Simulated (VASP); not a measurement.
NiO2:

```
Ni O
1.0
     2.43770   -1.40705    0.00000
     2.43770    1.40705    0.00000
    -1.60732    0.00000    4.52531
Ni O
1 2
Direct
  0.00000 0.00000 0.00000
  0.73800 0.73800 0.23100
  0.26200 0.26200 0.76900
```

* Program: VASP 6.6.1
* Task: relaxation of cell and atoms
* Functional: r2SCAN
* Potentials or basis: VASP PAW PBE potentials, release 64 (Ni, O)
* Cutoff: 600 eV
* k mesh: 8 × 8 × 4
* Occupations: gaussian, width 0.1 eV
* Spin: no spin polarisation

At the start: pressure -17.7 GPa; volume 10.35 Å³/atom.

How do energy, volume and symmetry change on relaxing?

Over 14 steps the energy falls by 91.0 meV/atom and the volume is 9.95 Å³/atom (-3.9 %); space group C2/m (No. 12, to 0.05 Å).

The path:
```tsv
step	energy change (eV)	largest force (eV/Å)	pressure (GPa)	volume (Å³)
1	0.0000	2.1191	-17.66	31.04
2	0.1671	2.6782	41.03	26.19
3	-0.2480	0.4257	1.85	28.73
4	-0.2484	0.3614	2.67	28.66
5	-0.2484	0.3208	3.22	28.61
6	-0.2670	0.1330	1.14	29.08
7	-0.2670	0.1408	1.04	29.11
8	-0.2689	0.1229	-0.71	29.42
9	-0.2693	0.0840	-0.18	29.32
10	-0.2701	0.0409	0.54	29.33
11	-0.2702	0.0612	0.94	29.34
12	-0.2706	0.0547	0.89	29.39
13	-0.2717	0.0379	0.69	29.54
14	-0.2730	0.0374	0.38	29.84
```

Final structure:
```xyz
3
Lattice="2.4118 -1.3915 0.0133 2.4118 1.3915 0.0133 -1.5656 0.0000 4.4378" Properties=species:S:1:pos:R:3 pbc="T T T"
Ni   -1.5656    0.0000    4.4378
O     3.2124    0.0000    0.9566
O     0.0456    0.0000    3.5077
```

Caveat: the PAW data sets were made with another functional, which shifts forces and pressure a little; the relaxation stopped at a loose force limit of 0.05 eV/Å, so its end isn't a converged minimum.

Run time: the r2SCAN cell relaxation behind this (3 atoms in its input) took 11 min on one MPI rank of Intel Xeon 6975P-C (Granite Rapids). Command: `mpirun -np 1 vasp_std > vasp.out`. The host was shared with other jobs, which can slow a run.
